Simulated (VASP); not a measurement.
Here is a VASP 6.6.1 calculation.

INCAR

```
SYSTEM = WSe2
PREC = Accurate ; ENCUT = 520
EDIFF = 1E-6 ; ISMEAR = 0
SIGMA = 0.05 ; LREAL = .False.
LASPH = .True. ; NELM = 60
ALGO = Normal ; ISIF = 2
LWAVE = .False. ; LCHARG = .False.
GGA = PS ; NBANDS = 35
```

File KPOINTS:

```
Automatic mesh
0
Gamma
  12 12 2
  0 0 0
```

Contents of POSCAR:

```
WSe2
1.0
    3.2711504299      0.0000000000      0.0000000000
   -1.6355752149      2.8328993719      0.0000000000
    0.0000000000      0.0000000000     13.2206659015
W Se
2 4
Direct
    0.2651398891      0.6167456008      0.2500000000
    0.7348601109      0.3832543992      0.7500000000
    0.4013873664      0.7164856765      0.6233861490
    0.5986126336      0.2835143235      0.1233861490
    0.4013873664      0.7164856765      0.8766138510
    0.5986126336      0.2835143235      0.3766138510
```

Potentials or basis: VASP PAW PBE potentials, release 64 (W_sv, Se).

The run is started by

```sh
$ cat potpaw_PBE.64/W_sv/POTCAR potpaw_PBE.64/Se/POTCAR > POTCAR
$ mpirun -np 1 vasp_std > vasp.out
```

Q: Estimate the band gap on the k mesh.

A: 1.03 eV (least direct gap 1.60 eV).

Q: What does it give for the largest force?

A: 0.049 eV/Å.

Q: Predict the pressure.

A: 0.5 GPa.

Forces on the atoms (eV/Å):
```
W    0.027  0.033  0.000
W   -0.027 -0.033  0.000
Se  -0.006 -0.014 -0.047
Se   0.006  0.014 -0.047
Se  -0.006 -0.014  0.047
Se   0.006  0.014  0.047
```

Caveat: the cell differs from its parent crystal (atoms displaced along a vibrational mode); the PAW data sets were made with another functional, which shifts forces and pressure a little; spin-orbit coupling is left out, which moves the levels of the heavy elements; this functional lacks dispersion, which binds layers or chains, so the pressure and a relaxed spacing across them are unreliable. A k mesh can miss the band edges.

Cost: the PBEsol single point behind this (6 atoms in its input) took 12 min of wall time on one MPI rank of Intel Xeon 8259CL. The host was shared, so the time is rough.
